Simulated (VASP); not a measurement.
A run of VASP 6.6.1 is set up as follows.

File INCAR:

```
PREC = Accurate
ENCUT = 500
EDIFF = 1E-6
ISMEAR = 0
SIGMA = 0.2
LREAL = F
LASPH = T
NELM = 120
ALGO = Normal
ISIF = 2
LWAVE = F
LCHARG = F
GGA = PE
NBANDS = 33
GGA_COMPAT = F
```

KPOINTS

```
Automatic mesh
0
Gamma
  4 4 4
```

Contents of POSCAR:

```
Si5Mo2
1.0
    0.0000000000      4.2341803437      4.2341803437
    4.2341803437      0.0000000000      4.2341803437
    4.2341803437      4.2341803437      0.0000000000
Si Mo
5 2
Direct
    0.1529638433      0.1529638433      0.1529638433
    0.1529638433      0.1529638433      0.5411084700
    0.1529638433      0.5411084700      0.1529638433
    0.5411084700      0.1529638433      0.1529638433
    0.5000000000      0.5000000000      0.5000000000
    0.7500000000      0.7500000000      0.7500000000
    0.0000000000      0.0000000000      0.0000000000
```

Potentials or basis: VASP PAW PBE potentials, release 64 (Si, Mo_sv).

Run with:

```sh
$ cat potpaw_PBE.64/Si/POTCAR potpaw_PBE.64/Mo_sv/POTCAR > POTCAR
$ mpirun -np 1 vasp_std > vasp.out
```

Problem. Predict the band gap on the k mesh.

Solution. Zero (bands 24 and 25 overlap by 0.49 eV).

Problem. Estimate the largest force.

Solution. 0.039 eV/Å.

Forces on the atoms (eV/Å):
```
Si  -0.023 -0.023 -0.023
Si   0.023  0.023 -0.023
Si   0.023 -0.023  0.023
Si  -0.023  0.023  0.023
Si   0.000  0.000  0.000
Mo   0.000  0.000  0.000
Mo   0.000  0.000  0.000
```

Time and hardware: the PBE single point behind this (7 atoms in its input) took 47 s on one MPI rank of Intel Xeon 8481C. The host was shared, so the time is rough.
